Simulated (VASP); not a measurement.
# PdPtSe2 in VASP: a series of runs

The runs below take PdPtSe2 through single point, with PBE.

Program: VASP 6.6.1. These are calculated values, not measurements. Logs are shortened: lines on timing, memory, paths and dates and some standing lists are left out, and cuts for length are marked.

**1. The cell of the first run**

Symmetry: P3m1, No. 156, trigonal system. Conventional cell: a = 3.940 Å, b = 3.940 Å, c = 5.699 Å, α = 90.00°, β = 90.00°, γ = 120.00°. Pd (site symmetry 3m) has 6 Se at 2.75 to 2.76 Å and 2 Pt at 2.85 Å within 3.6 Å. Within 3.5 Å of Pt (site symmetry 3m) lie 6 Se at 2.62 Å and 2 Pd at 2.85 Å. Within 3.5 Å of Se (site symmetry 3m) lie 3 Pt at 2.62 Å and 3 Pd at 2.75 Å and 3 Se at 3.46 Å. Se (site symmetry 3m) has 3 Pt at 2.62 Å and 3 Pd at 2.76 Å and 3 Se at 3.46 Å within 3.5 Å.

The cell was generated, and may not be a known phase.

**2. Single point, PBE**

The input, INCAR:

```
SYSTEM = PdPtSe2
PREC = Accurate ; ENCUT = 500
EDIFF = 1E-6 ; ISMEAR = 0
SIGMA = 0.15 ; LREAL = .FALSE.
LASPH = .TRUE. ; NELM = 120
ALGO = Normal ; ISIF = 2
LWAVE = .FALSE. ; LCHARG = .FALSE.
GGA = PE ; NBANDS = 24
GGA_COMPAT = .FALSE.
```

The input, KPOINTS:

```
regular mesh
0
G
  4 4 3
  0 0 0
```

The input, POSCAR:

```
PdPtSe2
1.0
    3.9398654340      0.0000000027      0.0000000000
   -1.9699327193      3.4120235520      0.0000000000
    0.0000000000      0.0000000000      5.6986761003
Pd Pt Se
1 1 2
Direct
    0.6666666667      0.3333333333      0.9790821400
    0.6666666667      0.3333333333      0.4785632994
    0.3333333333      0.6666666667      0.2496949280
    0.0000000000      0.0000000000      0.7061838726
```

Potentials or basis: VASP PAW PBE potentials, release 64 (Pd, Pt, Se).

Command:

```console
$ cat potpaw_PBE.64/Pd/POTCAR potpaw_PBE.64/Pt/POTCAR potpaw_PBE.64/Se/POTCAR > POTCAR
$ mpirun -np 1 vasp_std > vasp.out
```

OUTCAR:

```text
SYSTEM = PdPtSe2
   PREC = Accurate
   ENCUT = 500
   EDIFF = 1E-6
   ISMEAR = 0
   LREAL = .FALSE.
   LASPH = .TRUE.
   NELM = 120
   ISIF = 2
   GGA = PE

 ion  position               nearest neighbor table
   1  0.667  0.333  0.979-   3 2.75   3 2.75   3 2.75   4 2.76   4 2.76   4 2.76   2 2.85   2 2.85

   2  0.667  0.333  0.479-   4 2.62   4 2.62   4 2.62   3 2.62   3 2.62   3 2.62   1 2.85   1 2.85

   3  0.333  0.667  0.250-   2 2.62   2 2.62   2 2.62   1 2.75   1 2.75   1 2.75
   4  0.000  0.000  0.706-   2 2.62   2 2.62   2 2.62   1 2.76   1 2.76   1 2.76

  LATTYP: Found a hexagonal cell.
 ALAT       =     3.9398654340
 C/A-ratio  =     1.4464138930

  Lattice vectors:

 A1 = (   3.9398654340,   0.0000000027,   0.0000000000)
 A2 = (  -1.9699327193,   3.4120235520,   0.0000000000)
 A3 = (   0.0000000000,   0.0000000000,   5.6986761003)

Analysis of symmetry for initial positions (statically):
=====================================================================
 Subroutine PRICEL returns:
 Original cell was already a primitive cell.

 Routine SETGRP: Setting up the symmetry group for a
 hexagonal supercell.

 Subroutine GETGRP returns: Found  6 space group operations
 (whereof  6 operations were pure point group operations)
 out of a pool of 24 trial point group operations.

The static configuration has the point symmetry C_3v.

Analysis of symmetry for dynamics (positions and initial velocities):
=====================================================================
 Subroutine PRICEL returns:
 Original cell was already a primitive cell.

 Routine SETGRP: Setting up the symmetry group for a
 hexagonal supercell.

 Subroutine GETGRP returns: Found  6 space group operations
 (whereof  6 operations were pure point group operations)
 out of a pool of 24 trial point group operations.

The dynamic configuration has the point symmetry C_3v.

 Subroutine INISYM returns: Found  6 space group operations
 (whereof  6 operations are pure point group operations),
 and found     1 'primitive' translations

----------------------------------------------------------------------------------------

                                     Primitive cell

  volume of cell :      76.6068

  direct lattice vectors                    reciprocal lattice vectors
     3.939865434  0.000000003  0.000000000     0.253815775  0.146540606  0.000000000
    -1.969932719  3.412023552  0.000000000    -0.000000000  0.293081212  0.000000000
     0.000000000  0.000000000  5.698676100     0.000000000  0.000000000  0.175479354

  length of vectors
     3.939865434  3.939865434  5.698676100     0.293081212  0.293081212  0.175479354

  position of ions in fractional coordinates (direct lattice)
     0.666666667  0.333333333  0.979082140
     0.666666667  0.333333333  0.478563299
     0.333333333  0.666666667  0.249694928
     0.000000000  0.000000000  0.706183873

  ion indices of the primitive-cell ions
   primitive index   ion index
                 1           1
                 2           2
                 3           3
                 4           4

----------------------------------------------------------------------------------------

 KPOINTS: regular mesh

Automatic generation of k-mesh.
 Grid dimensions read from file:
 generate k-points for:    4    4    3

 Generating k-lattice:

  Cartesian coordinates                     Fractional coordinates (reciprocal lattice)
     0.063453944  0.036635152  0.000000000     0.250000000 -0.000000000  0.000000000
    -0.000000000  0.073270303  0.000000000    -0.000000000  0.250000000  0.000000000
     0.000000000  0.000000000  0.058493118     0.000000000  0.000000000  0.333333333

  Length of vectors
     0.073270303  0.073270303  0.058493118

  Shift w.r.t. Gamma in fractional coordinates (k-lattice)
     0.000000000  0.000000000  0.000000000

 Subroutine IBZKPT returns following result:
 ===========================================

 Found      9 irreducible k-points:

 Following reciprocal coordinates:
            Coordinates               Weight
  0.000000  0.000000  0.000000      1.000000
  0.250000  0.000000  0.000000      6.000000
  0.500000  0.000000  0.000000      3.000000
  0.250000  0.250000  0.000000      6.000000
  0.000000  0.000000  0.333333      2.000000
  0.250000  0.000000  0.333333      6.000000
  0.000000  0.250000  0.333333      6.000000
  0.500000  0.000000  0.333333      6.000000
  0.250000  0.250000  0.333333     12.000000
   k-points           NKPTS =      9   k-points in BZ     NKDIM =      9   number of bands    NBANDS=     24
   number of dos      NEDOS =    301   number of ions     NIONS =      4
   total plane-waves  NPLWV =  37800
   dimension x,y,z NGX =    30 NGY =   30 NGZ =   42
   dimension x,y,z NGXF=    60 NGYF=   60 NGZF=   84
   ions per type =               1   1   2
   NGX,Y,Z   is equivalent  to a cutoff of  12.66, 12.66, 12.25 a.u.
[... 56 lines left out ...]
  free energy    TOTEN  =       -19.06400686 eV

  energy without entropy =      -19.03285879  energy(sigma->0) =      -19.04843282

 E-fermi :   6.9083     XC(G=0): -11.1263

 val. band max:        6.8426396454   @ k =   0.2500   0.0000   0.0000
 cond. band min:       6.9620346358   @ k =   0.2500   0.2500   0.0000
 fundamental gap:      0.1193949904
 Fermi energy:         6.9083434366

 k-point     1 :       0.0000    0.0000    0.0000
  band No.  band energies     occupation
      1      -8.0529      2.00000
      2      -6.2567      2.00000
      3       0.1519      2.00000
      4       1.0890      2.00000
      5       1.0890      2.00000
      6       2.4810      2.00000
[... 16 lines left out ...]
     23      16.2220      0.00000
     24      16.9447      0.00000

 k-point     2 :       0.2500    0.0000    0.0000
  band No.  band energies     occupation
      1      -7.5587      2.00000
      2      -6.3934      2.00000
      3       0.8639      2.00000
      4       1.2767      2.00000
      5       1.3214      2.00000
      6       1.5530      2.00000
[... 16 lines left out ...]
     23      14.4106      0.00000
     24      14.8983      0.00000

 k-point     3 :       0.5000    0.0000    0.0000
  band No.  band energies     occupation
      1      -6.7445      2.00000
      2      -6.7229      2.00000
      3      -0.2778      2.00000
      4       1.3387      2.00000
      5       1.7216      2.00000
      6       2.3930      2.00000
[... 16 lines left out ...]
     23      15.2953      0.00000
     24      16.3436      0.00000

 k-point     4 :       0.2500    0.2500    0.0000
  band No.  band energies     occupation
      1      -6.9053      2.00000
      2      -6.5570      2.00000
      3       0.1522      2.00000
      4       1.2521      2.00000
      5       1.3483      2.00000
      6       2.0095      2.00000
[... 16 lines left out ...]
     23      14.3053      0.00000
     24      15.2297      0.00000

 k-point     5 :       0.0000    0.0000    0.3333
  band No.  band energies     occupation
      1      -7.8064      2.00000
      2      -6.6785      2.00000
      3       1.0797      2.00000
      4       1.3270      2.00000
      5       1.3270      2.00000
      6       2.8601      2.00000
[... 16 lines left out ...]
     23      14.2550      0.00000
     24      15.3763      0.00000

 k-point     6 :       0.2500    0.0000    0.3333
  band No.  band energies     occupation
      1      -7.3721      2.00000
      2      -6.6317      2.00000
      3       0.7919      2.00000
      4       1.0391      2.00000
      5       1.4908      2.00000
      6       2.2672      2.00000
[... 16 lines left out ...]
     23      14.8469      0.00000
     24      15.4514      0.00000

 k-point     7 :       0.0000    0.2500    0.3333
  band No.  band energies     occupation
      1      -7.3744      2.00000
      2      -6.6281      2.00000
      3       0.6566      2.00000
      4       1.2278      2.00000
      5       1.5291      2.00000
      6       2.2369      2.00000
[... 16 lines left out ...]
     23      14.9706      0.00000
     24      15.2552      0.00000

 k-point     8 :       0.5000    0.0000    0.3333
  band No.  band energies     occupation
      1      -6.7338      2.00000
      2      -6.7083      2.00000
      3      -0.0739      2.00000
      4       1.1364      2.00000
      5       1.5832      2.00000
      6       2.2959      2.00000
[... 16 lines left out ...]
     23      14.8503      0.00000
     24      15.9399      0.00000

 k-point     9 :       0.2500    0.2500    0.3333
  band No.  band energies     occupation
      1      -6.8339      2.00000
      2      -6.6135      2.00000
      3       0.4097      2.00000
      4       1.0359      2.00000
      5       1.4393      2.00000
      6       1.9346      2.00000
[... 16 lines left out ...]
     23      15.1726      0.00000
     24      15.2656      0.00000

------------------------ aborting loop because EDIFF is reached ----------------------------------------

  FORCE on cell =-STRESS in cart. coord.  units (eV):
  Direction    XX          YY          ZZ          XY          YZ          ZX
  --------------------------------------------------------------------------------------
  -------------------------------------------------------------------------------------
  Total       -0.1682646     -0.1682646     -0.2166688     -0.0000000      0.0000000      0.0000000
  in kB       -3.5191351     -3.5191351     -4.5314742     -0.0000000      0.0000000      0.0000000
  external PRESSURE =      -3.8565815 kB  Pullay stress =       0.0000000 kB

 VOLUME and BASIS-vectors are now :
 -----------------------------------------------------------------------------
  energy-cutoff  :      500.00
  volume of cell :       76.61
      direct lattice vectors                 reciprocal lattice vectors
     3.939865434  0.000000003  0.000000000     0.253815775  0.146540606  0.000000000
    -1.969932719  3.412023552  0.000000000    -0.000000000  0.293081212  0.000000000
     0.000000000  0.000000000  5.698676100     0.000000000  0.000000000  0.175479354

 POSITION                                       TOTAL-FORCE (eV/Angst)
 -----------------------------------------------------------------------------------
      1.96993      1.13734      5.57947         0.000000      0.000000     -0.018971
      1.96993      1.13734      2.72718        -0.000000     -0.000000     -0.005994
     -0.00000      2.27468      1.42293        -0.000000     -0.000000     -0.049018
      0.00000      0.00000      4.02431         0.000000      0.000000      0.073983
 -----------------------------------------------------------------------------------
    total drift:                               -0.000000      0.000000      0.000118

  FREE ENERGIE OF THE ION-ELECTRON SYSTEM (eV)
  ---------------------------------------------------
  free  energy   TOTEN  =       -19.0640068614 eV

  energy  without entropy=      -19.0328587872  energy(sigma->0) =      -19.04843282
```

It took 38 s on 1 thread of Intel Xeon 8259CL, shared host; peak memory 0.19 GiB.

Results:

```
Free energy            : -19.0640 eV
Pressure               : -0.4 GPa
Largest force          : 0.074 eV/Å
Band gap on the k mesh : zero (bands 16 and 17 overlap by 0.14 eV)
```

Forces in eV/Å, atoms in the order of the input:
```
Pd   0.000  0.000 -0.019
Pt   0.000  0.000 -0.006
Se   0.000  0.000 -0.049
Se   0.000  0.000  0.074
```

Stress tensor (GPa, compression positive):
```
-0.35  0.00  0.00
 0.00 -0.35  0.00
 0.00  0.00 -0.45
```

Caveat: the k points lie up to 0.46 Å⁻¹ apart; spin-orbit coupling is left out, which moves the levels of the heavy elements.

**3. Single point, PBE**

This run uses another cell than the first one, of 19.07 Å³/atom.

The input, INCAR:

```
SYSTEM = PdPtSe2
ALGO = Normal ; EDIFF = 1E-6
ENCUT = 500 ; GGA = PE
GGA_COMPAT = .FALSE. ; ISIF = 2
ISMEAR = 0 ; LASPH = .TRUE.
LCHARG = .TRUE. ; LELF = .TRUE.
LREAL = .FALSE. ; LVHAR = .TRUE.
LWAVE = .FALSE. ; NBANDS = 24
NELM = 120 ; PREC = Accurate
SIGMA = 0.15
```

The input, KPOINTS:

```
k-points
0
G
  4 4 3
  0 0 0
```

The input, POSCAR:

```
PdPtSe2
1.0
    3.9330347642      0.0000000000      0.0000000000
   -1.9665173821      3.4061080198      0.0000000000
    0.0000000000      0.0000000000      5.6932086248
Pd Pt Se
1 1 2
Direct
    0.0000000000      0.0000000000      0.5000000000
    0.0000000000      0.0000000000      0.0000000000
    0.6666666667      0.3333333333      0.7691432616
    0.3333333333      0.6666666667      0.2308567384
```

Potentials or basis: VASP PAW PBE potentials, release 64 (Pd, Pt, Se).

Command:

```console
$ cat potpaw_PBE.64/Pd/POTCAR potpaw_PBE.64/Pt/POTCAR potpaw_PBE.64/Se/POTCAR > POTCAR
$ mpirun -np 1 vasp_std > vasp.out
```

Run time: 38 s. Hardware: 1 thread of Intel Xeon 8259CL, shared host; peak memory 0.19 GiB.

The run converged. Its results:

* Free energy: -19.0653 eV
* Pressure: -0.1 GPa
* Largest force: 0.008 eV/Å
* Band gap on the k mesh: zero (bands 16 and 17 overlap by 0.15 eV)

Forces in eV/Å, atoms in the order of the input:
```
Pd   0.000  0.000  0.000
Pt   0.000  0.000  0.000
Se   0.000  0.000  0.008
Se   0.000  0.000 -0.008
```

Stress tensor (GPa, compression positive):
```
-0.04  0.00  0.00
 0.00 -0.04  0.00
 0.00  0.00 -0.16
```

Levels at points of the mesh, in eV from the Fermi level:
```tsv
k point	band 13	band 14	band 15	band 16	band 17	band 18	band 19	band 20
(0.00, 0.00, 0.00)	-1.68	-1.68	-0.82	0.20	1.66	2.14	2.14	2.91
(0.50, 0.00, 0.00)	-2.01	-1.67	-1.49	-1.31	1.32	2.12	4.08	4.33
```

Caveat: the k points lie up to 0.46 Å⁻¹ apart; spin-orbit coupling is left out, which moves the levels of the heavy elements.

**4. Single point, PBE**

The input, INCAR:

```
SYSTEM = PdPtSe2
  ALGO = Normal
  EDIFF = 1E-6
  ENCUT = 500
  GGA = PE
  GGA_COMPAT = .False.
  ISIF = 2
  ISMEAR = 0
  LASPH = .True.
  LCHARG = .True.
  LELF = .True.
  LREAL = .False.
  LVHAR = .True.
  LWAVE = .False.
  NBANDS = 24
  NELM = 120
  PREC = Accurate
  SIGMA = 0.15
```

The input, KPOINTS:

```
k-points
0
Gamma
  5 5 2
  0 0 0
```

The input, POSCAR:

```
PdPtSe2
1.0
    3.9420378163      0.0000000032      0.0000000000
   -1.9710189109      3.4139048900      0.0000000000
    0.0000000000      0.0000000000      5.6947992680
Pd Pt Se
1 1 2
Direct
    0.0000000000      0.0000000000      0.0000000000
    0.0000000000      0.0000000000      0.5000000000
    0.3333333333      0.6666666667      0.2692447772
    0.6666666667      0.3333333333      0.7307552228
```

Command:

```console
$ cat potpaw_PBE.64/Pd/POTCAR potpaw_PBE.64/Pt/POTCAR potpaw_PBE.64/Se/POTCAR > POTCAR
$ mpirun -np 1 vasp_std > vasp.out
```

Run time: 41 s. Hardware: 1 thread of Intel Xeon 8259CL, shared host; peak memory 0.19 GiB.

Results (log left out):

```yaml
Free_energy: -18.9290 eV
Pressure: 0.0 GPa
Largest_force: 0.021 eV/Å
Band_gap_on_the_k_mesh: zero (bands 16 and 17 overlap by 0.20 eV)
```

Forces in eV/Å, atoms in the order of the input:
```
Pd   0.000  0.000  0.000
Pt   0.000  0.000  0.000
Se   0.000  0.000 -0.021
Se   0.000  0.000  0.021
```

Stress tensor (GPa, compression positive):
```
 0.09  0.00  0.00
 0.00  0.09  0.00
 0.00  0.00 -0.12
```

Levels at points of the mesh, in eV from the Fermi level:
```
           k point  band 13  band 14  band 15  band 16  band 17  band 18  band 19  band 20
(0.00, 0.00, 0.00)    -1.90    -1.90    -1.02    -0.01     1.40     1.87     1.87     2.68
(0.00, 0.00, 0.50)    -2.58    -2.32     0.13     0.13     1.00     1.00     3.84     4.19
```

Caveat: the k points lie up to 0.55 Å⁻¹ apart; spin-orbit coupling is left out, which moves the levels of the heavy elements.

**5. Single point, PBE**

This run uses another cell than the first one, of 19.07 Å³/atom.

The input, INCAR:

```
SYSTEM = PdPtSe2
PREC = Accurate
ENCUT = 500
EDIFF = 1E-6
ISMEAR = 0
SIGMA = 0.1
LREAL = .False.
LASPH = .True.
NELM = 120
ALGO = Normal
ISIF = 2
LWAVE = .False.
LCHARG = .True.
GGA = PE
LELF = .True.
LVHAR = .True.
NBANDS = 24
GGA_COMPAT = .False.
```

The input, KPOINTS:

```
regular mesh
0
Gamma
  6 6 4
  0 0 0
```

The input, POSCAR:

```
PdPtSe2
1.0
    3.9330347642      0.0000000000      0.0000000000
   -1.9665173821      3.4061080198      0.0000000000
    0.0000000000      0.0000000000      5.6932086248
Pd Pt Se
1 1 2
Direct
    0.0000000000      0.0000000000      0.5000000000
    0.0000000000      0.0000000000      0.0000000000
    0.6666666667      0.3333333333      0.7691432616
    0.3333333333      0.6666666667      0.2308567384
```

Command:

```console
$ cat potpaw_PBE.64/Pd/POTCAR potpaw_PBE.64/Pt/POTCAR potpaw_PBE.64/Se/POTCAR > POTCAR
$ mpirun -np 1 vasp_std > vasp.out
```

Run time: 35 s. Hardware: 1 thread of Intel Xeon (Emerald Rapids), shared host; peak memory 0.21 GiB.

Results (log left out):

* Free energy: -19.0839 eV
* Pressure: -0.2 GPa
* Largest force: 0.048 eV/Å
* Band gap on the k mesh: zero (bands 16 and 17 overlap by 0.48 eV)

Forces in eV/Å, atoms in the order of the input:
```
Pd   0.000  0.000  0.000
Pt   0.000  0.000  0.000
Se   0.000  0.000 -0.048
Se   0.000  0.000  0.048
```

Stress tensor (GPa, compression positive):
```
-0.11  0.00  0.00
 0.00 -0.11  0.00
 0.00  0.00 -0.37
```

Levels at points of the mesh, in eV from the Fermi level:
```tsv
k point	band 12	band 13	band 14	band 15	band 16	band 17	band 18	band 19	band 20	band 21
(0.00, 0.00, 0.00)	-1.82	-1.78	-1.78	-0.88	0.12	1.58	2.04	2.04	2.82	6.09
(0.50, 0.00, 0.00)	-2.17	-2.10	-1.77	-1.59	-1.40	1.24	2.02	3.99	4.24	5.45
(0.00, 0.00, 0.50)	-2.47	-2.43	-2.20	0.27	0.27	1.16	1.16	4.04	4.35	6.85
(0.50, 0.00, 0.50)	-2.71	-2.02	-1.85	-0.68	0.17	0.35	0.52	2.76	3.17	7.44
```

Caveat: spin-orbit coupling is left out, which moves the levels of the heavy elements.

**6. The runs side by side**

```csv
cell,k mesh,smearing,gap on the mesh (eV),pressure (GPa),largest force (eV/Å)
"a = 3.940, b = 3.940, c = 5.699 Å, angles 90.0, 90.0, 120.0°, 4 atoms, atomic positions A",4 × 4 × 3,gaussian 0.15 eV,none,-0.4,0.07
"a = 3.933, b = 3.933, c = 5.693 Å, angles 90.0, 90.0, 120.0°, 4 atoms, atomic positions B",4 × 4 × 3,gaussian 0.15 eV,none,-0.1,0.01
"a = 3.942, b = 3.942, c = 5.695 Å, angles 90.0, 90.0, 120.0°, 4 atoms, atomic positions C",5 × 5 × 2,gaussian 0.15 eV,none,0.0,0.02
"a = 3.933, b = 3.933, c = 5.693 Å, angles 90.0, 90.0, 120.0°, 4 atoms, atomic positions B",6 × 6 × 4,gaussian 0.1 eV,none,-0.2,0.05
```

Alike in all rows: task single point; level PBE; potentials or basis VASP PAW PBE potentials, release 64 (Pd, Pt, Se); no spin polarisation; cutoff (eV) 500.

Caveats: some runs use coarse meshes; spin-orbit coupling is left out, which moves the levels of the heavy elements.

Absolute energies hang on the potentials; compare differences alone.

The gap in the log of VASP goes by the Fermi energy; the results here count the filled bands.